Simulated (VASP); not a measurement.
Set up this calculation in VASP 6.6.1, as the native input.

* Task: relaxation of cell and atoms
* Functional: PBE
* Potentials or basis: VASP PAW PBE potentials, release 64 (Hf_pv, C)
* Cutoff: 600 eV
* k mesh: 10 × 10 × 4
* Occupations: gaussian, width 0.1 eV
* Spin: no spin polarisation
* Dipole correction: no
* Further INCAR settings: ALGO = Normal; EDIFF = 1e-06; IBRION = 2; EDIFFG = -0.01; NSW = 100; ISIF = 3

The structure of Hf4C lies in POSCAR:

```
Hf4C
1.0
    3.2848832033      0.0000000000      0.0000000000
    0.0000000000      3.2848832033      0.0000000000
    0.0000000000      0.0000000000      8.7180360561
Hf C
4 1
Direct
    0.5000000000      0.5000000000      0.5000000000
    0.5000000000      0.5000000000      0.0000000000
    0.0000000000      0.0000000000      0.7403503017
    0.0000000000      0.0000000000      0.2596496983
    0.0000000000      0.0000000000      0.0000000000
```

The cell was generated, and may not be a known phase.

The input as run:

INCAR

```
SYSTEM = Hf4C
PREC     = Accurate       ! precision mode
ENCUT    = 600            ! plane-wave cutoff, eV
EDIFF    = 1E-6           ! SCF threshold, eV
ISMEAR   = 0              ! smearing method
SIGMA    = 0.1            ! smearing width, eV
LREAL    = .False.        ! projectors in reciprocal space
LASPH    = .True.         ! aspherical terms in the spheres
NELM     = 80             ! most SCF steps
ALGO     = Normal         ! electronic algorithm
ISIF     = 3              ! what is computed and relaxed
LWAVE    = .False.        ! write WAVECAR
LCHARG   = .False.        ! write CHGCAR
GGA      = PE             ! functional
IBRION   = 2              ! ionic algorithm
NSW      = 100            ! ionic steps
EDIFFG   = -0.01          ! ionic threshold
```

KPOINTS

```
regular mesh
0
Gamma
  10 10 4
  0 0 0
```

Potentials or basis: VASP PAW PBE potentials, release 64 (Hf_pv, C).

Launch:

```sh
$ cat potpaw_PBE.64/Hf_pv/POTCAR potpaw_PBE.64/C/POTCAR > POTCAR
$ mpirun -np 1 vasp_std > vasp.out
```

It gave:

```
Relaxed volume                        : 18.72 Å³/atom
Relaxed cell                          : a = 3.277 Å, b = 3.277 Å, c = 8.720 Å, α = 90.00°, β = 90.00°, γ = 90.00°
Space group after relaxing (to 0.1 Å) : P4/mmm (No. 123)
Energy gained by relaxing             : 0.7 meV/atom
Ionic steps                           : 7
Pressure after relaxing               : 0.0 GPa
Band gap on the k mesh                : zero (bands 22 and 23 overlap by 1.82 eV)
```

Caveat: spin-orbit coupling is left out, which moves the levels of the heavy elements.

Run time: 5.6 min on 1 thread of Intel(R) Xeon(R) 6975P-C (Granite Rapids), on a shared host, peak memory 0.34 GiB.
